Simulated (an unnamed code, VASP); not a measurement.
## One calculation of CuCl, two programs

POSCAR

```
CuCl
1.0
    1.8942224161      1.0936298218      3.0929521867
   -1.8942224161      1.0936298218      3.0929521867
    0.0000000000     -2.1872596437      3.0929521867
Cu Cl
1 1
Direct
    0.9914879731      0.9914879731      0.9914879731
    0.2415120269      0.2415120269      0.2415120269
```

File INCAR.step1:

```
SYSTEM = CuCl
PREC = Accurate
ENCUT = 520
EDIFF = 1E-5
ISMEAR = 0
SIGMA = 0.01
LREAL = .FALSE.
LASPH = .TRUE.
NELM = 120
ALGO = Normal
ISIF = 2
LWAVE = .TRUE.
LCHARG = .FALSE.
GGA = PE
NBANDS = 16
GGA_COMPAT = .FALSE.
```

The input INCAR.step2:

```
SYSTEM = CuCl
PREC = Accurate
ENCUT = 520
EDIFF = 1E-6
ISMEAR = 0
SIGMA = 0.01
LREAL = .FALSE.
LASPH = .TRUE.
NELM = 120
ALGO = Normal
ISIF = 2
LWAVE = .FALSE.
LCHARG = .FALSE.
GGA = PE
LHFCALC = .TRUE.
HFSCREEN = 0.2079
PRECFOCK = Normal
ISTART = 1
NBANDS = 16
GGA_COMPAT = .FALSE.
```

KPOINTS

```
regular mesh
0
G
  6 6 6
  0 0 0
```

Input for the unnamed code:

```yaml
crystal:
  lattice:
    - [1.8942224161, 1.0936298218, 3.0929521867]
    - [-1.8942224161, 1.0936298218, 3.0929521867]
    - [0.0, -2.1872596437, 3.0929521867]
  atoms:
    - { symbol: Cu, position: [0.9914879731, 0.9914879731, 0.9914879731] }
    - { symbol: Cl, position: [0.2415120269, 0.2415120269, 0.2415120269] }
kpoints:
  mp_grid: { grid: [6, 6, 6] }
  band_path:
    path:
      - [0.0, 0.0, 0.0]
      - [0.499999999, 0.4999676608, -3.23381e-05]
      - [0.6249919149, 0.6249514923, 0.2499595773]
      - [0.7499757472, 0.3749272415, 0.3749514944]
      - [0.4999838315, 0.4999514933, 0.4999676619]
      - [0.7499838309, 0.4999353248, 0.2499514938]
    npoints: 1
hamiltonian:
  xc: hse06
scf:
  occupations: { method: fixed }
  n_extra_bands: 4
output:
  forces: true
  stress: true
  eigenvalues: true
```

Alike in both runs: task single point; functional HSE06; k mesh 6 × 6 × 6; no spin polarisation.

|  | VASP | unnamed code |
| --- | --- | --- |
| version | VASP 6.6.1 | unnamed code |
| potentials or method | VASP PAW PBE potentials, release 64 (Cu, Cl) | plane waves, PAW |
| plane-wave cutoff (eV) | 520 | 420 |
| occupations | gaussian, width 0.01 eV | fixed |
| valence electrons in the cell | 18 | 26 |

|  | VASP | unnamed code | unnamed code less VASP |
| --- | --- | --- | --- |
| gap on the k mesh at the Fermi level (eV) | 2.37 | 2.41 | +0.038 |
| pressure (GPa) | 2.3 | 2.6 | +0.35 |

VASP's potentials hold 18 valence electrons a cell and the unnamed code's 26, so a difference there can come from the potentials and not from the codes. The unnamed code's warnings: stress exchange threshold loose, stress scf threshold loose.

Cost of the runs:

|  | unnamed code | VASP |
| --- | --- | --- |
| wall time | 46 s | not given |
| run on | 2 threads | 1 core |
| processor | Intel Xeon 6975P-C (Granite Rapids) | Intel Xeon Platinum 8488C (Sapphire Rapids) |
| launch command | `dft run input.yaml --threads 2 --pin off --max-ram 2211MiB --backend cpu --events-out ev --progress --plain --runs-dir out` | `mpirun -np 1 vasp_std > vasp.out` |

Each time is that of a single run on a host shared with other jobs, which can slow it. A time includes anything else that the run computed. The unnamed code was a development build. These times show the scale of the cost.
